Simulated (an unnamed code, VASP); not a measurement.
# PtSe2: VASP beside the unnamed code

```xyz
3
Lattice="3.5547 0.0000 0.0000 -1.7773 3.0784 0.0000 0.0000 0.0000 30.0621" Properties=species:S:1:pos:R:3 pbc="T T T"
Pt    0.0000    0.0000    9.0000
Se    0.0000    2.0523   10.4013
Se    1.7773    1.0261    7.5987
```

Change from the starting cell: hydrostatic strain -4.0%.

Alike in both runs: task single point; functional r2SCAN; k mesh 12 × 12 × 1; no spin polarisation.

|  | VASP | unnamed code |
| --- | --- | --- |
| version | VASP 6.6.1 | unnamed code |
| potentials or method | VASP PAW PBE potentials, release 64 (Pt, Se) | plane waves, PAW |
| plane-wave cutoff (eV) | 520 | 500 |
| occupations | gaussian, width 0.01 eV | fixed |
| valence electrons in the cell | 22 | 50 |

The unnamed code gave:

- gap on the k mesh at the Fermi level (eV): 1.25
- rms of the force components (eV/Å): 0.000

Problem. Estimate VASP's values.

Solution. gap on the k mesh at the Fermi level (eV): 1.24; rms of the force components (eV/Å): 0.008.

VASP's potentials were made for PBE, not for r2SCAN. Atom by atom the forces differ by 0.008 eV/Å (rms over components). VASP's potentials hold 22 valence electrons a cell and the unnamed code's 50, so a difference there can come from the potentials and not from the codes. The unnamed code's warnings: xc potential rough in thin density.

Neither program's run includes spin-orbit coupling.

How long it took:

- unnamed code: 12 s of wall time on 2 threads of an AMD EPYC 7R13 (Zen 3), started by `dft run input.yaml --threads 2 --pin off --max-ram 20275MiB --backend cpu --events-out ev --progress --plain --runs-dir out`.

Each run was timed once on a host shared with other jobs, which can slow it. A time includes anything else that the run computed. The unnamed code was a development build. These times show the scale of the cost.
